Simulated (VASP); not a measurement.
# NiSb (P6_3/mmc) in VASP: single point with PBE

Aim: the single point of NiSb with PBE.

Everything below comes from runs of VASP 6.6.1. Logs are shortened: lines on timing, memory, paths and dates and some standing lists are left out, and cuts for length are marked.

## (1) The cell of the first run

The structure is hexagonal, space group P6_3/mmc (No. 194). The conventional cell has a = 3.928 Å, b = 3.928 Å, c = 5.120 Å, α = 90.00°, β = 90.00°, γ = 120.00°. Within 3.4 Å of Ni (site symmetry -3m) lie 2 Ni at 2.56 Å and 6 Sb at 2.60 Å. Within 3.5 Å of Sb (site symmetry -6m2) lie 6 Ni at 2.60 Å and 6 Sb at 3.42 Å.

## (2) Single point, PBE, collinear spin, ferromagnetic start

Contents of POSCAR:

```
NiSb
1.0
    3.9280000000      0.0000000000      0.0000000000
   -1.9640000000      3.4017477861      0.0000000000
    0.0000000000      0.0000000000      5.1200000000
Ni Sb
2 2
Direct
    0.0000000000      0.0000000000      0.0000000000
    0.0000000000      0.0000000000      0.5000000000
    0.3333333333      0.6666666667      0.2500000000
    0.6666666667      0.3333333333      0.7500000000
```

Contents of INCAR.step1:

```
SYSTEM = NiSb
PREC = Accurate ; ENCUT = 520
EDIFF = 1E-6 ; ISMEAR = -1
SIGMA = 0.05 ; LREAL = .FALSE.
LASPH = .TRUE. ; NELM = 150
ALGO = Normal ; ISIF = 2
LWAVE = .FALSE. ; LCHARG = .TRUE.
ISPIN = 2 ; MAGMOM = 1.5 1.5 0 0
LMAXMIX = 4 ; GGA = PE
NBANDS = 27
```

Contents of KPOINTS.step1:

```
Automatic mesh
0
G
  10 10 7
  0 0 0
```

Contents of INCAR.step2:

```
SYSTEM = NiSb
PREC = Accurate ; ENCUT = 520
EDIFF = 1E-6 ; ISMEAR = -5
SIGMA = 0.05 ; LREAL = .FALSE.
LASPH = .TRUE. ; NELM = 150
ALGO = Normal ; ISIF = 2
LWAVE = .FALSE. ; LCHARG = .FALSE.
ISPIN = 2 ; MAGMOM = 1.5 1.5 0 0
LORBIT = 10 ; LMAXMIX = 4
GGA = PE ; NBANDS = 27
NEDOS = 2001 ; ICHARG = 11
```

Contents of KPOINTS.step2:

```
Automatic mesh
0
G
  15 15 11
  0 0 0
```

Potentials or basis: VASP PAW PBE potentials, release 64 (Ni, Sb).

On the command line:

```sh
cat potpaw_PBE.64/Ni/POTCAR potpaw_PBE.64/Sb/POTCAR > POTCAR
cp INCAR.step1 INCAR
cp KPOINTS.step1 KPOINTS
mpirun -np 1 vasp_std > vasp.out
cp INCAR.step2 INCAR
cp KPOINTS.step2 KPOINTS
mpirun -np 1 vasp_std > vasp.out
```

OUTCAR:

```text
SYSTEM = NiSb
   PREC = Accurate
   ENCUT = 520
   EDIFF = 1E-6
   ISMEAR = -5
   LREAL = .FALSE.
   LASPH = .TRUE.
   NELM = 150
   ISIF = 2
   ISPIN = 2
   LORBIT = 10
   GGA = PE
   ICHARG = 11

 ion  position               nearest neighbor table
   1  0.000  0.000  0.000-   2 2.56   2 2.56   4 2.60   3 2.60   4 2.60   3 2.60   4 2.60   3 2.60

   2  0.000  0.000  0.500-   1 2.56   1 2.56   4 2.60   3 2.60   4 2.60   3 2.60   4 2.60   3 2.60

   3  0.333  0.667  0.250-   1 2.60   2 2.60   1 2.60   2 2.60   1 2.60   2 2.60   4 3.42   4 3.42
                             4 3.42   4 3.42   4 3.42   4 3.42
   4  0.667  0.333  0.750-   1 2.60   2 2.60   1 2.60   2 2.60   1 2.60   2 2.60   3 3.42   3 3.42
                             3 3.42   3 3.42   3 3.42   3 3.42

  LATTYP: Found a hexagonal cell.
 ALAT       =     3.9280000000
 C/A-ratio  =     1.3034623218

  Lattice vectors:

 A1 = (   3.9280000000,   0.0000000000,   0.0000000000)
 A2 = (  -1.9640000000,   3.4017477861,   0.0000000000)
 A3 = (   0.0000000000,   0.0000000000,   5.1200000000)

Analysis of symmetry for initial positions (statically):
=====================================================================
 Subroutine PRICEL returns:
 Original cell was already a primitive cell.

 Routine SETGRP: Setting up the symmetry group for a
 hexagonal supercell.

 Subroutine GETGRP returns: Found 24 space group operations
 (whereof 12 operations were pure point group operations)
 out of a pool of 24 trial point group operations.

The static configuration has the point symmetry D_3d.
 The point group associated with its full space group is D_6h.

Analysis of symmetry for dynamics (positions and initial velocities):
=====================================================================
 Subroutine PRICEL returns:
 Original cell was already a primitive cell.

 Routine SETGRP: Setting up the symmetry group for a
 hexagonal supercell.

 Subroutine GETGRP returns: Found 24 space group operations
 (whereof 12 operations were pure point group operations)
 out of a pool of 24 trial point group operations.

The dynamic configuration has the point symmetry D_3d.
 The point group associated with its full space group is D_6h.

Analysis of structural, dynamic, and magnetic symmetry:
=====================================================================
 Subroutine PRICEL returns:
 Original cell was already a primitive cell.

 Routine SETGRP: Setting up the symmetry group for a
 hexagonal supercell.

 Subroutine GETGRP returns: Found 24 space group operations
 (whereof 12 operations were pure point group operations)
 out of a pool of 24 trial point group operations.

The overall configuration has the point symmetry D_3d.
 The point group associated with its full space group is D_6h.

 Subroutine INISYM returns: Found 24 space group operations
 (whereof 12 operations are pure point group operations),
 and found     1 'primitive' translations

----------------------------------------------------------------------------------------

                                     Primitive cell

  volume of cell :      68.4138

  direct lattice vectors                    reciprocal lattice vectors
     3.928000000  0.000000000  0.000000000     0.254582485  0.146983266  0.000000000
    -1.964000000  3.401747786  0.000000000     0.000000000  0.293966532  0.000000000
     0.000000000  0.000000000  5.120000000     0.000000000  0.000000000  0.195312500

  length of vectors
     3.928000000  3.928000000  5.120000000     0.293966532  0.293966532  0.195312500

  position of ions in fractional coordinates (direct lattice)
     0.000000000  0.000000000  0.000000000
     0.000000000  0.000000000  0.500000000
     0.333333333  0.666666667  0.250000000
     0.666666667  0.333333333  0.750000000

  ion indices of the primitive-cell ions
   primitive index   ion index
                 1           1
                 2           2
                 3           3
                 4           4

----------------------------------------------------------------------------------------

 KPOINTS: Automatic mesh

Automatic generation of k-mesh.
 Grid dimensions read from file:
[... 24 lines left out ...]
  0.000000  0.000000  0.000000      1.000000
  0.066667  0.000000  0.000000      6.000000
  0.133333  0.000000  0.000000      6.000000
  0.200000  0.000000  0.000000      6.000000
  0.266667  0.000000  0.000000      6.000000
  0.333333  0.000000  0.000000      6.000000
[... 16 lines left out ...]
  0.333333  0.200000  0.000000     12.000000
  0.400000  0.200000  0.000000      6.000000
 [... further k-points ...]
   k-points           NKPTS =    162   k-points in BZ     NKDIM =    162   number of bands    NBANDS=     27
   number of dos      NEDOS =   2001   number of ions     NIONS =      4
   total plane-waves  NPLWV =  36000
   dimension x,y,z NGX =    30 NGY =   30 NGZ =   40
   dimension x,y,z NGXF=    60 NGYF=   60 NGZF=   80
   ions per type =               2   2
   NGX,Y,Z   is equivalent  to a cutoff of  12.70, 12.70, 12.99 a.u.
   NGXF,Y,Z  is equivalent  to a cutoff of  25.39, 25.39, 25.98 a.u.
 SYSTEM =  NiSb
   PREC   = accura    normal or accurate (medium, high low for compatibility)
   ISTART =      0    job   : 0-new  1-cont  2-samecut
   ICHARG =     11    charge: 1-file 2-atom 10-const
   ISPIN  =      2    spin polarized calculation?
   LNONCOLLINEAR =      F non collinear calculations
   LSORBIT =      F    spin-orbit coupling
   LASPH  =      T    aspherical Exc in radial PAW
   ENCUT  =  520.0 eV  38.22 Ry    6.18 a.u.   7.30  7.30  9.52*2*pi/ulx,y,z
   NELM   =    150;   NELMIN=  2; NELMDL=  0     # of ELM steps
   EDIFF  = 0.1E-05   stopping-criterion for ELM
   LREAL  =      F    real-space projection
   EDIFFG = 0.1E-04   stopping-criterion for IOM
   NSW    =      0    number of steps for IOM
   IBRION =     -1    ionic relax: 0-MD 1-quasi-New 2-CG
   NFREE  =      0    steps in history (QN), initial steepest desc. (CG)
   ISIF   =      2    stress and relaxation
   ISYM   =      2    0-nonsym 1-usesym 2-fastsym
   POTIM  = 0.5000    time-step for ionic-motion
   TEBEG  =    0.0;   TEEND  =   0.0 temperature during run
   PSTRESS=    0.0 pullay stress
   NELECT =      30.0000    total number of electrons
   NUPDOWN=      -1.0000    fix difference up-down
   EMIN   =  10.00;   EMAX   =-10.00  energy-range for DOS
   EFERMI =   0.00;   METHOD = LEGACY
   ISMEAR =    -5;   SIGMA  =   0.05  broadening in eV -4-tet -1-fermi 0-gaus
   EFERMI_NEDOS =   21; number of points for ismear=-14 and -15
   IALGO  =     38    algorithm
   IMIX   =      4    mixing-type and parameters
     AMIX     =   0.40;   BMIX     =  1.00
     AMIX_MAG =   1.60;   BMIX_MAG =  1.00
  volume/ion in A,a.u.               =      17.10       115.42
  Fermi-wavevector in a.u.,A,eV,Ry     =   1.243753  2.350352 21.047138  1.546921
  Thomas-Fermi vector in A             =   2.378050
   LORBIT       =     10    0 simple, 1 ext, 2 COOP (PROOUT), +10 PAW based schemes
   GGA     = PE    functional components
   LHFCALC =     F    Hartree Fock is set to
   AEXX    =    0.0000 exact exchange contribution
   IVDW    =     0    specifies the selected vdW correction
   LEPSILON=     F    determine dielectric tensor
   LRPA    =     F    only Hartree local field effects (RPA)
 spin polarized calculation
 Fermi weights with tetrahedron method with Bloechl corrections
  energy-cutoff  :      520.00
  volume of cell :       68.41
 maximum number of plane-waves:      1867
 NGX is ok and might be reduce to    30

 number of electron      30.0000034 magnetization       0.0000371

 Free energy of the ion-electron system (eV)
  ---------------------------------------------------
  ext. energy  EPLUGINS =         0.00000000
  ---------------------------------------------------
  free energy    TOTEN  =       -20.28418679 eV

  energy without entropy =      -20.28418679  energy(sigma->0) =      -20.28418679

 E-fermi :  10.0697     XC(G=0): -11.5315

 val. band max:       10.1222484817   @ k =   0.4000   0.0000   0.4545
 cond. band min:      10.0796709827   @ k =   0.1333   0.0000   0.0909
 fundamental gap:     -0.0425774990
 Fermi energy:        10.0697231318

 spin component 1

 k-point     1 :       0.0000    0.0000    0.0000
  band No.  band energies     occupation
      1      -2.9314      1.00000
      2       1.6367      1.00000
      3       3.8013      1.00000
      4       6.1237      1.00000
      5       6.1237      1.00000
      6       6.8886      1.00000
[... 709 lines left out ...]
     26      23.3868      0.00000
     27      23.9289      0.00000

 [... further k-points ...]

 spin component 2

 k-point     1 :       0.0000    0.0000    0.0000
  band No.  band energies     occupation
      1      -2.9315      1.00000
      2       1.6367      1.00000
      3       3.8013      1.00000
      4       6.1237      1.00000
      5       6.1237      1.00000
      6       6.8886      1.00000
[... 709 lines left out ...]
     26      23.3908      0.00000
     27      23.9678      0.00000

 [... further k-points ...]

------------------------ aborting loop because EDIFF is reached ----------------------------------------

  FORCE on cell =-STRESS in cart. coord.  units (eV):
  Direction    XX          YY          ZZ          XY          YZ          ZX
  --------------------------------------------------------------------------------------
  -------------------------------------------------------------------------------------
  Total        2.1212581      2.1212581      1.9612652      0.0000000     -0.0000000      0.0000000
  in kB       49.6775927     49.6775927     45.9307301      0.0000000     -0.0000000      0.0000000
  external PRESSURE =      48.4286385 kB  Pullay stress =       0.0000000 kB

 VOLUME and BASIS-vectors are now :
 -----------------------------------------------------------------------------
  energy-cutoff  :      520.00
  volume of cell :       68.41
      direct lattice vectors                 reciprocal lattice vectors
     3.928000000  0.000000000  0.000000000     0.254582485  0.146983266  0.000000000
    -1.964000000  3.401747786  0.000000000     0.000000000  0.293966532  0.000000000
     0.000000000  0.000000000  5.120000000     0.000000000  0.000000000  0.195312500

 POSITION                                       TOTAL-FORCE (eV/Angst)
 -----------------------------------------------------------------------------------
      0.00000      0.00000      0.00000         0.000000      0.000000      0.000000
      0.00000      0.00000      2.56000         0.000000      0.000000      0.000000
     -0.00000      2.26783      1.28000        -0.000000     -0.000000      0.000000
      1.96400      1.13392      3.84000         0.000000      0.000000     -0.000000
 -----------------------------------------------------------------------------------
    total drift:                                0.000000     -0.000000     -0.000000

  FREE ENERGIE OF THE ION-ELECTRON SYSTEM (eV)
  ---------------------------------------------------
  free  energy   TOTEN  =       -20.2841867902 eV

  energy  without entropy=      -20.2841867902  energy(sigma->0) =      -20.28418679

 total charge

# of ion       s       p       d       tot
------------------------------------------
    1        0.450   0.486   8.470   9.406
    2        0.450   0.486   8.470   9.406
    3        1.130   1.222   0.076   2.429
    4        1.130   1.222   0.076   2.429
--------------------------------------------------
tot          3.162   3.417  17.091  23.670

 magnetization (x)

# of ion       s       p       d       tot
------------------------------------------
    1       -0.000  -0.000   0.000   0.000
    2       -0.000  -0.000   0.000   0.000
    3        0.000  -0.000  -0.000  -0.000
    4        0.000  -0.000  -0.000  -0.000
--------------------------------------------------
tot          0.000  -0.000   0.000   0.000
```

Run time: 9 min. Hardware: 1 thread of Oxide Virtual Turin-like, shared host; peak memory 0.49 GiB.

Results:

| Property | Result |
| --- | --- |
| Net moment | 0.00 μB per cell |
| Valence electrons inside the program's atomic spheres | Ni 9.41; Sb 2.43 |

Caveat: the moments typed at the start vanished in this run; spin-orbit coupling is left out, which moves the levels of the heavy elements.
